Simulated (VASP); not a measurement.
# SnTeS in VASP: single point with HSE06

Aim: the single point of SnTeS with HSE06.

Program: VASP 6.6.1. These are calculated values, not measurements. Logs are shortened: lines on timing, memory, paths and dates and some standing lists are left out, and cuts for length are marked.

### Step 1. The cell of the first run

The cell holds a slab with vacuum, 3 atoms: a = 3.897 Å, b = 3.897 Å, c = 30.149 Å, α = 90.00°, β = 90.00°, γ = 120.00°.

### Step 2. Single point, HSE06

File POSCAR:

```
SnTeS
1.0
    3.8970270274      0.0000000000      0.0000000000
   -1.9485135137      3.3749244050      0.0000000000
    0.0000000000      0.0000000000     30.1487448496
Sn S Te
1 1 1
Direct
    0.0000000000      0.0000000000      0.3031133519
    0.3333333333      0.6666666667      0.3496326583
    0.6666666667      0.3333333333      0.2428136602
```

File INCAR.step1:

```
SYSTEM = SnTeS
PREC = Accurate
ENCUT = 520
EDIFF = 1E-5
ISMEAR = -1
SIGMA = 0.02
LREAL = .False.
LASPH = .True.
NELM = 60
ALGO = Normal
ISIF = 2
LWAVE = .True.
LCHARG = .False.
LDIPOL = .True.
IDIPOL = 3
DIPOL = 0.5 0.5 0.299
GGA = PE
NBANDS = 20
```

File INCAR.step2:

```
SYSTEM = SnTeS
PREC = Accurate
ENCUT = 520
EDIFF = 1E-6
ISMEAR = -1
SIGMA = 0.02
LREAL = .False.
LASPH = .True.
NELM = 60
ALGO = Normal
ISIF = 2
LWAVE = .False.
LCHARG = .False.
LDIPOL = .True.
IDIPOL = 3
DIPOL = 0.5 0.5 0.299
GGA = PE
LHFCALC = .True.
HFSCREEN = 0.2079
PRECFOCK = Normal
ISTART = 1
NBANDS = 20
```

File KPOINTS:

```
Automatic mesh
0
Gamma
  6 6 1
  0 0 0
```

Potentials or basis: VASP PAW PBE potentials, release 64 (Sn_d, S, Te).

Command:

```bash
$ cat potpaw_PBE.64/Sn_d/POTCAR potpaw_PBE.64/S/POTCAR potpaw_PBE.64/Te/POTCAR > POTCAR
$ cp INCAR.step1 INCAR
$ mpirun -np 1 vasp_std > vasp.out
$ cp INCAR.step2 INCAR
$ mpirun -np 1 vasp_std > vasp.out
```

OUTCAR:

```text
SYSTEM = SnTeS
   PREC = Accurate
   ENCUT = 520
   EDIFF = 1E-6
   ISMEAR = -1
   LREAL = .False.
   LASPH = .True.
   NELM = 60
   ISIF = 2
   GGA = PE
   LHFCALC = .True.
   HFSCREEN = 0.2079
   PRECFOCK = Normal
   ISTART = 1

 ion  position               nearest neighbor table
   1  0.000  0.000  0.303-   2 2.65   2 2.65   2 2.65   3 2.89   3 2.89   3 2.89
   2  0.333  0.667  0.350-   1 2.65   1 2.65   1 2.65
   3  0.667  0.333  0.243-   1 2.89   1 2.89   1 2.89

  LATTYP: Found a hexagonal cell.
 ALAT       =     3.8970270274
 C/A-ratio  =     7.7363448181

  Lattice vectors:

 A1 = (   3.8970270274,   0.0000000000,   0.0000000000)
 A2 = (  -1.9485135137,   3.3749244050,   0.0000000000)
 A3 = (   0.0000000000,   0.0000000000,  30.1487448496)

Analysis of symmetry for initial positions (statically):
=====================================================================
 Subroutine PRICEL returns:
 Original cell was already a primitive cell.

 Routine SETGRP: Setting up the symmetry group for a
 hexagonal supercell.

 Subroutine GETGRP returns: Found  6 space group operations
 (whereof  6 operations were pure point group operations)
 out of a pool of 24 trial point group operations.

The static configuration has the point symmetry C_3v.

Analysis of symmetry for dynamics (positions and initial velocities):
=====================================================================
 Subroutine PRICEL returns:
 Original cell was already a primitive cell.

 Routine SETGRP: Setting up the symmetry group for a
 hexagonal supercell.

 Subroutine GETGRP returns: Found  6 space group operations
 (whereof  6 operations were pure point group operations)
 out of a pool of 24 trial point group operations.

The dynamic configuration has the point symmetry C_3v.

 Subroutine INISYM returns: Found  6 space group operations
 (whereof  6 operations are pure point group operations),
 and found     1 'primitive' translations

----------------------------------------------------------------------------------------

                                     Primitive cell

  volume of cell :     396.5215

  direct lattice vectors                    reciprocal lattice vectors
     3.897027027  0.000000000  0.000000000     0.256605867  0.148151467  0.000000000
[... 79 lines left out ...]
   TEBEG  =    0.0;   TEEND  =   0.0 temperature during run
   PSTRESS=    0.0 pullay stress
   NELECT =      26.0000    total number of electrons
   NUPDOWN=      -1.0000    fix difference up-down
   EMIN   =  10.00;   EMAX   =-10.00  energy-range for DOS
   EFERMI =   0.00;   METHOD = LEGACY
   ISMEAR =    -1;   SIGMA  =   0.02  broadening in eV -4-tet -1-fermi 0-gaus
   EFERMI_NEDOS =   21; number of points for ismear=-14 and -15
   IALGO  =     38    algorithm
   IMIX   =      1    mixing-type and parameters
     AMIX     =   0.40;   BMIX     =  1.00
     AMIX_MAG =   1.60;   BMIX_MAG =  1.00
  volume/ion in A,a.u.               =     132.17       891.95
  Fermi-wavevector in a.u.,A,eV,Ry     =   0.660152  1.247506  5.929422  0.435800
  Thomas-Fermi vector in A             =   1.732510
   LORBIT       =      0    0 simple, 1 ext, 2 COOP (PROOUT), +10 PAW based schemes
   GGA     = PE    functional components
   LHFCALC =     T    Hartree Fock is set to
   PRECFOCK=normal    Normal, Fast or Accurate (Low or Medium for compatibility)
   ENCUT4O =  -1.0   cutoff for four orbital integrals eV
   NKREDX  =     1    reduce k-point grid by
   NKREDY  =     1    reduce k-point grid by
   NKREDZ  =     1    reduce k-point grid by
   AEXX    =    0.2500 exact exchange contribution
   HFSCREEN=    0.2079 screening length (either q_TF or 0.3 A-1)
   HFSCREENC=   0.2079 screening length for correlation (either q_TF or 0.3 A-1)
   ENCUTFOCK=  -1.0 apply spherical cutoff to Coloumb kernel
   IVDW    =     0    specifies the selected vdW correction
   LEPSILON=     F    determine dielectric tensor
   LRPA    =     F    only Hartree local field effects (RPA)
 non-spin polarized calculation
  energy-cutoff  :      520.00
  volume of cell :      396.52
 maximum number of plane-waves:     10715
 NGX is ok and might be reduce to    30
  NGX = 24; NGY = 24; NGZ =180

 number of electron      26.0000007 magnetization

 dipolmoment           0.000000      0.000000      0.054947 electrons x Angstroem

 Free energy of the ion-electron system (eV)
  ---------------------------------------------------
  ext. energy  EPLUGINS =         0.00000000
  ---------------------------------------------------
  free energy    TOTEN  =       -14.17065757 eV

  energy without entropy =      -14.17008817  energy(sigma->0) =      -14.17037287

 E-fermi :  -3.1120     XC(G=0):  -2.0064

 val. band max:       -3.1839787039   @ k =   0.0000   0.0000   0.0000
 cond. band min:      -3.0316701656   @ k =   0.5000  -0.0000   0.0000
 fundamental gap:      0.1523085383
 Fermi energy:        -3.1119697976

 k-point     1 :       0.0000    0.0000    0.0000
  band No.  band energies     occupation
      1     -27.4159      2.00000
      2     -27.4159      2.00000
      3     -27.3747      2.00000
      4     -27.3625      2.00000
      5     -27.3625      2.00000
      6     -18.5278      2.00000
[... 150 lines left out ...]
     19       4.7321      0.00000
     20       5.3796      0.00000

------------------------ aborting loop because EDIFF is reached ----------------------------------------

 vacuum level on the upper side and lower side of the slab       (xc-potential included)         0.281        -0.393

  FORCE on cell =-STRESS in cart. coord.  units (eV):
  Direction    XX          YY          ZZ          XY          YZ          ZX
  --------------------------------------------------------------------------------------
  -------------------------------------------------------------------------------------
  Total       -0.4714692     -0.4714692     -0.9351138      0.0000000     -0.0000000      0.0000000
  in kB       -1.9050097     -1.9050097     -3.7784034      0.0000000     -0.0000000      0.0000000
  external PRESSURE =      -2.5294743 kB  Pullay stress =       0.0000000 kB

 VOLUME and BASIS-vectors are now :
 -----------------------------------------------------------------------------
  energy-cutoff  :      520.00
  volume of cell :      396.52
      direct lattice vectors                 reciprocal lattice vectors
     3.897027027  0.000000000  0.000000000     0.256605867  0.148151467  0.000000000
    -1.948513514  3.374924405  0.000000000     0.000000000  0.296302933  0.000000000
     0.000000000  0.000000000 30.148744850     0.000000000  0.000000000  0.033168877

 POSITION                                       TOTAL-FORCE (eV/Angst)
 -----------------------------------------------------------------------------------
      0.00000      0.00000      9.13849         0.000000     -0.000000     -0.202141
     -0.00000      2.24995     10.54099         0.000000     -0.000000     -0.177723
      1.94851      1.12497      7.32053        -0.000000      0.000000      0.379865
 -----------------------------------------------------------------------------------
    total drift:                               -0.000003      0.000002      0.000899

  FREE ENERGIE OF THE ION-ELECTRON SYSTEM (eV)
  ---------------------------------------------------
  free  energy   TOTEN  =       -14.1706575684 eV

  energy  without entropy=      -14.1700881734  energy(sigma->0) =      -14.17037287

 vacuum level on the upper side and lower side of the slab         2.581         1.887
```

OUTCAR.step1:

```text
SYSTEM = SnTeS
   PREC = Accurate
   ENCUT = 520
   EDIFF = 1E-5
   ISMEAR = -1
   LREAL = .False.
   LASPH = .True.
   NELM = 60
   ISIF = 2
   GGA = PE
[... 368 lines left out ...]
     -0.00000      2.24995     10.54099        -0.000000      0.000000      0.203497
      1.94851      1.12497      7.32053        -0.000000     -0.000000     -0.570806
 -----------------------------------------------------------------------------------
    total drift:                                0.000000      0.000000      0.000596

  FREE ENERGIE OF THE ION-ELECTRON SYSTEM (eV)
  ---------------------------------------------------
  free  energy   TOTEN  =       -11.5108447646 eV

  energy  without entropy=      -11.5075241493  energy(sigma->0) =      -11.50918446

 vacuum level on the upper side and lower side of the slab         2.676         1.917
```

Run time: 34 min. Hardware: 1 thread of Intel Xeon Platinum 8259CL at 2.50GHz (Skylake/Cascade Lake), shared host; peak memory 0.71 GiB.

Results:

- Free energy: -14.1707 eV
- Largest force: 0.380 eV/Å
- Band gap on the k mesh: 0.15 eV (least direct gap 0.93 eV)

Forces in eV/Å, atoms in the order of the input:
```
Sn   0.000  0.000 -0.202
S    0.000  0.000 -0.178
Te   0.000  0.000  0.380
```

Levels at points of the mesh, in eV from the valence-band top:
| k point | band 11 | band 12 | band 13 | band 14 | band 15 | band 16 |
| --- | --- | --- | --- | --- | --- | --- |
| (0.00, 0.00, 0.00) | -2.24 | 0.00 | 0.00 | 0.93 | 3.40 | 4.24 |
| (0.50, 0.00, 0.00) | -3.45 | -1.72 | -0.95 | 0.15 | 3.84 | 4.85 |

Caveat: the PAW data sets were made with another functional, which shifts forces and pressure a little; spin-orbit coupling is left out, which moves the levels of the heavy elements.
